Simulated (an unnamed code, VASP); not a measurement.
## One calculation of Al3BSb2, two programs

```
Al B Sb
1.0
     2.14012   -9.22714    0.00000
     2.14012    9.22714    0.00000
     0.00000    0.00000    3.28565
Al B Sb
3 1 2
Direct
  0.07441 0.92559 0.50000
  0.92559 0.07441 0.50000
  0.50000 0.50000 0.00000
  0.00000 0.00000 0.00000
  0.66613 0.33387 0.50000
  0.33387 0.66613 0.50000
```

Alike in both runs: functional PBE; k mesh 8 × 8 × 10; occupations gaussian, width 0.1 eV; no spin polarisation.

The unnamed code relaxed the structure, and its values are those at the end. VASP's run is a single point on that final structure, the one shown.

|  | VASP | unnamed code |
| --- | --- | --- |
| version | VASP 6.6.1 | unnamed code |
| potentials or method | VASP PAW PBE potentials, release 64 (Al, B, Sb) | scalar-relativistic, plane waves, PAW |
| plane-wave cutoff (eV) | 520 | 420 |
| valence electrons in the cell | 22 | 42 |

|  | VASP | unnamed code | unnamed code less VASP |
| --- | --- | --- | --- |
| gap on the k mesh at the Fermi level (eV) | none | none | - |
| pressure (GPa) | 0.0 | 0.0 | -0.04 |
| rms of the force components (eV/Å) | 0.012 | 0.000 | -0.0117 |

A gap of «none» marks a metal or a gap that the smearing closes. VASP's potentials hold 22 valence electrons a cell and the unnamed code's 42, so a difference there can come from the potentials and not from the codes.

Spin-orbit coupling is off throughout.

Time and hardware:

|  | unnamed code | VASP |
| --- | --- | --- |
| wall time | 12 s | not given |
| run on | 3 threads | 1 core |
| processor | AMD EPYC 9R45 (Zen 5) | Intel Xeon 6975P-C (Granite Rapids) |
| launch command | `dft run input.yaml --threads 3 --pin off --max-ram 7680MiB --backend cpu --events-out ev --progress --plain --runs-dir out` | `mpirun -np 1 vasp_std > vasp.out` |

Each run was timed once on a shared host, so it is rough. The unnamed code's time covers its whole relaxation, of 4 steps. The unnamed code was a development build. These times show the scale of the cost.
